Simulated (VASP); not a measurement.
# Ag: electric field gradients with PBE

Ag:

```
CELL_PARAMETERS angstrom
2.75145 0.00000 0.00000
0.00000 2.75145 0.00000
0.00000 0.00000 2.75145
ATOMIC_POSITIONS crystal
Ag 0.00000 0.00000 0.00000
```

This isn't the form of Ag at room conditions, which is fcc.

```
Program                : VASP 6.6.1
Task                   : electric field gradients
Functional             : PBE
Potentials or basis    : VASP PAW PBE potentials, release 64 (Ag)
Cutoff                 : 520 eV
k mesh                 : 12 × 12 × 12
Occupations            : fermi-dirac, width 0.05 eV
Spin                   : non-collinear spin, zero start, spin-orbit coupling
Starting moments       : [[0.0, 0.0, 0.0]] μB
Dipole correction      : no
Further INCAR settings : ALGO = Normal; EDIFF = 1e-08; NBANDS = 22
```

```
Pressure                                              : -0.2 GPa
Net moment                                            : 0.00 μB per cell
Largest electric field gradient by atom               : zero within the noise of the run
Valence electrons inside the program's atomic spheres : Ag 9.83
```

Moments on the atoms (μB; x, y, z):
```
Ag  0.00 0.00 0.00
```

Run time: 61 s on 1 thread of Intel(R) Xeon(R) Platinum 8375C CPU @ 2.90GHz (Ice Lake), with other jobs on the host, peak memory 0.19 GiB.
